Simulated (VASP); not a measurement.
A run of VASP 6.6.1:

INCAR

```
PREC     = Accurate       # precision mode
ENCUT    = 520            # plane-wave cutoff, eV
EDIFF    = 1E-7           # SCF threshold, eV
ISMEAR   = 0              # smearing method
SIGMA    = 0.1            # smearing width, eV
LREAL    = F              # projectors in reciprocal space
LASPH    = T              # aspherical terms in the spheres
NELM     = 150            # most SCF steps
ALGO     = Normal         # electronic algorithm
ISIF     = 2              # what is computed and relaxed
LWAVE    = F              # write WAVECAR
LCHARG   = T              # write CHGCAR
ISPIN    = 2              # spin polarisation
MAGMOM   = 0 0 0 0 0 0 0 0 # initial moments
LORBIT   = 11             # projections on sites
LMAXMIX  = 4              # l up to which the mixer works
GGA      = PE             # functional
LELF     = T              # ELF
LVHAR    = T            
NBANDS   = 46             # bands
```

KPOINTS

```
Automatic mesh
0
Gamma
  4 4 4
```

The input POSCAR:

```
WSe3
1.0
    6.9934615300      0.0000000000      0.0000000000
    0.0000000000      6.9934615300      0.0000000000
    0.0000000000      0.0000000000      5.1890160900
W Se
2 6
Direct
    0.5000000000      0.0000000000      0.9336000100
    0.0000000000      0.5000000000      0.0663999900
    0.2500000000      0.7500000000      0.0000000000
    0.7500000000      0.7500000000      0.0000000000
    0.7500000000      0.2500000000      0.0000000000
    0.2500000000      0.2500000000      0.0000000000
    0.5000000000      0.0000000000      0.4939999900
    0.0000000000      0.5000000000      0.5060000100
```

Potentials or basis: VASP PAW PBE potentials, release 64 (W_sv, Se).

Command:

```console
$ cat potpaw_PBE.64/W_sv/POTCAR potpaw_PBE.64/Se/POTCAR > POTCAR
$ mpirun -np 1 vasp_std > vasp.out
```

Hardware: 1 thread of AMD EPYC 9R45 96-Core Processor (Zen 5) (shared host).

**Question.** Estimate the wall time of this run.

**Answer.** Wall time 4.4 min on 1 thread of AMD EPYC 9R45 96-Core Processor (Zen 5), on a shared host, peak memory 0.56 GiB. Counts: scf iterations 17, k points 18.
